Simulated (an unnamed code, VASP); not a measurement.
# BeTe: VASP beside the unnamed code

POSCAR

```
BeTe
1.0
    0.0000000000      2.7437649167      2.8909264501
    2.7437649167      0.0000000000      2.8909264501
    2.7437649167      2.7437649167      0.0000000000
Be Te
1 1
Direct
    0.0000000000      0.0000000000      0.0000000000
    0.2500000000      0.2500000000      0.2500000000
```

Contents of INCAR.step1:

```
  ALGO = Normal
  EDIFF = 1E-5
  ENCUT = 520
  GGA = PE
  ISIF = 2
  ISMEAR = 0
  LASPH = True
  LREAL = False
  LWAVE = True
  NBANDS = 11
  NELM = 80
  PREC = Accurate
  SIGMA = 0.01
```

File INCAR.step2:

```
  ALGO = Normal
  EDIFF = 1E-6
  ENCUT = 520
  GGA = PE
  HFSCREEN = 0.2079
  ISIF = 2
  ISMEAR = 0
  ISTART = 1
  LASPH = True
  LCHARG = True
  LELF = True
  LHFCALC = True
  LREAL = False
  LVHAR = True
  LWAVE = False
  NBANDS = 11
  NELM = 80
  PREC = Accurate
  PRECFOCK = Normal
  SIGMA = 0.01
```

KPOINTS

```
k-points
0
Gamma
  6 6 6
```

Input for the unnamed code:

```yaml
crystal:
  lattice:
    - [0.0, 2.7437649167, 2.8909264501]
    - [2.7437649167, 0.0, 2.8909264501]
    - [2.7437649167, 2.7437649167, 0.0]
  atoms:
    - { symbol: Be, position: [0.0, 0.0, 0.0] }
    - { symbol: Te, position: [0.25, 0.25, 0.25] }
kpoints:
  mp_grid: { grid: [6, 6, 6] }
  band_path:
    path:
      - [0.0, 0.0, 0.0]
      - [-0.5, -0.5, 0.0]
      - [-0.375, -0.375, 0.25]
      - [-0.375, 0.0, 0.375]
      - [0.0, 0.0, 0.5]
      - [-0.5, -0.25, 0.25]
      - [0.0, 0.5, 0.5]
    npoints: 1
hamiltonian:
  xc: hse06
scf:
  occupations: { method: fixed }
  n_extra_bands: 4
output:
  forces: true
  stress: true
  eigenvalues: true
```

Change from the starting cell: epitaxial_xy strain -3.0%.

Alike in both runs: task single point; functional HSE06; k mesh 6 × 6 × 6; no spin polarisation.

```csv
,VASP,unnamed code
version,VASP 6.6.1,unnamed code
potentials or method,"VASP PAW PBE potentials, release 64 (Be, Te)","plane waves, PAW"
plane-wave cutoff (eV),520,420
occupations,"gaussian, width 0.01 eV",fixed
valence electrons in the cell,8,18
```

The unnamed code gave:

| Item | Value |
| --- | --- |
| gap on the k mesh at the Fermi level (eV) | 2.36 |
| pressure (GPa) | 1.6 |
| traceless stress, the component that is largest in VASP (GPa) | -2.54 |

Q: What did VASP give for the same quantities?

A: gap on the k mesh at the Fermi level (eV): 2.34; pressure (GPa): 1.5; traceless stress, the component that is largest in VASP (GPa): -2.53.

VASP's potentials hold 8 valence electrons a cell and the unnamed code's 18, so a difference there can come from the potentials and not from the codes. The unnamed code's warnings: stress exchange threshold loose, stress scf threshold loose.

Neither program's run includes spin-orbit coupling.

Cost of the runs:

- unnamed code: 17 s of wall time on 1 NVIDIA H100 GPU, with 2 threads of an AMD EPYC 7R13 (Zen 3).

Each time is that of a single run on a host shared with other jobs, which can slow it. A run may also have computed things that aren't shown. The unnamed code was a development build.
